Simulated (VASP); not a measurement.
Runs of VASP 6.6.1 on GaF. The structure is that of space group F-43m (No. 216), or close to it. The cells are those of the table. 

```csv
level,cell,k mesh,cutoff (eV),smearing,grid for exact exchange (PRECFOCK),share of exact exchange,gap on the mesh (eV),pressure (GPa)
r2SCAN0,"a = 4.025 Å, angles 60.0°, 2 atoms",4 × 4 × 4,520,fermi-dirac 0.05 eV,Normal,0.25,(a),-1.2
PBE,"a = 4.025, b = 4.025, c = 4.045 Å, angles 59.8, 59.8, 59.7°, 2 atoms",7 × 7 × 7,600,fermi-dirac 0.05 eV,-,-,2.51,-0.2
r2SCANh,"a = 4.025 Å, angles 60.0°, 2 atoms",4 × 4 × 4,520,fermi-dirac 0.05 eV,Normal,0.1,3.05,-1.4
PBE,"a = 4.025 Å, angles 60.0°, 2 atoms",8 × 8 × 8,600,gaussian 0.01 eV,-,-,(b),-0.2
PBE,"a = 4.025, b = 4.025, c = 3.985 Å, angles 60.3, 60.3, 60.7°, 2 atoms",7 × 7 × 7,600,fermi-dirac 0.05 eV,-,-,2.51,-0.2
```

Alike in all rows: task single point; potentials or basis VASP PAW PBE potentials, release 64 (Ga_d, F); no spin polarisation.

Problem. Estimate the missing entries.

Solution. (a) 3.96; (b) 2.27.

Caveats: some runs use coarse meshes; the PAW data sets were made with another functional, which shifts forces and pressure a little (at least some runs).

A k mesh can miss the band edges, and the runs leave out spin-orbit coupling on Ga.

Wall-clock times with 2 atoms in the input: PBE single point (3 runs), 32 to 39 s each; r2SCANh single point, 5.4 min; r2SCAN0 single point, 7.1 min. They ran on one MPI rank of various Intel Xeon processors. Launch command: `mpirun -np 1 vasp_std > vasp.out`. Each time covers all that its run computed. The hosts were shared, so the times are rough.
